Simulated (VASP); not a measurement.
Input of a VASP 6.6.1 run:

Contents of POSCAR:

```
BP
1.0
    0.0000000000      4.3108489554      4.3108489554
    4.3108489554      0.0000000000      4.3108489554
    4.3108489554      4.3108489554      0.0000000000
B P
8 8
Direct
   -0.0554329327      0.0066914894      0.0197585211
    0.0093672964      0.0050416983      0.5163978193
   -0.0027228975      0.4877449945      0.0048814051
    0.0201430161      0.5029919912      0.4842495113
    0.4718311917      0.0197965646      0.0144688438
    0.5364275167     -0.0369790270      0.4992448175
    0.5110144250      0.4805294784      0.0102441539
    0.4728560479      0.4728964111      0.5072469536
    0.2517351017      0.2355830628      0.2743487448
    0.2524737033      0.2591280770      0.7404645890
    0.2449239143      0.7521815386      0.2623995904
    0.2628838337      0.7394412407      0.7409460487
    0.7624406547      0.2679849171      0.2296110372
    0.7577369409      0.2555945503      0.7357512483
    0.7375222451      0.7673957112      0.2587244442
    0.7430277732      0.7440804661      0.7380380368
```

Contents of INCAR.step1:

```
SYSTEM = BP
PREC     = Accurate       ! precision mode
ENCUT    = 520            ! plane-wave cutoff, eV
ISMEAR   = -1             ! smearing method
SIGMA    = 0.069          ! smearing width, eV
LREAL    = Auto         
LASPH    = .True.         ! aspherical terms in the spheres
NELM     = 100            ! most SCF steps
NBANDS   = 46             ! bands
GGA      = PE             ! functional
ALGO     = Normal         ! electronic algorithm
EDIFF    = 1E-4           ! SCF threshold, eV
LWAVE    = .True.         ! write WAVECAR
LCHARG   = .False.        ! write CHGCAR
```

The input INCAR.step2:

```
SYSTEM = BP
PREC     = Accurate       ! precision mode
ENCUT    = 520            ! plane-wave cutoff, eV
EDIFF    = 1E-6           ! SCF threshold, eV
ISMEAR   = -1             ! smearing method
SIGMA    = 0.069          ! smearing width, eV
LREAL    = Auto         
LASPH    = .True.         ! aspherical terms in the spheres
NELM     = 100            ! most SCF steps
ALGO     = Normal         ! electronic algorithm
ISIF     = 2              ! what is computed and relaxed
LWAVE    = .False.        ! write WAVECAR
LCHARG   = .False.        ! write CHGCAR
METAGGA  = R2SCAN         ! meta-GGA
LMIXTAU  = .True.       
NBANDS   = 46             ! bands
ISTART   = 1
```

KPOINTS

```
regular mesh
0
Gamma
  4 4 4
  0 0 0
```

Potentials or basis: VASP PAW PBE potentials, release 64 (B, P).

Run with:

```sh
$ cat potpaw_PBE.64/B/POTCAR potpaw_PBE.64/P/POTCAR > POTCAR
$ cp INCAR.step1 INCAR
$ mpirun -np 1 vasp_std > vasp.out
$ cp INCAR.step2 INCAR
$ mpirun -np 1 vasp_std > vasp.out
```

Problem. Estimate the band gap on the k mesh.

Solution. Zero (bands 32 and 33 overlap by 0.98 eV).

Problem. What does it give for the pressure?

Solution. 6.0 GPa.

Problem. Predict the largest force.

Solution. 2.035 eV/Å.

Stress tensor (GPa, compression positive):
```
 3.78  0.01 -0.11
 0.01  5.81  0.23
-0.11  0.23  8.53
```

Caveat: the cell stands under pressure; the atoms stand as in a frame of molecular dynamics; the PAW data sets were made with another functional, which shifts forces and pressure a little.

Timing: the r2SCAN single point behind this (16 atoms in its input) took 41 min (wall time) on one MPI rank of Intel Xeon 8259CL. The host was shared with other jobs, which can slow a run.
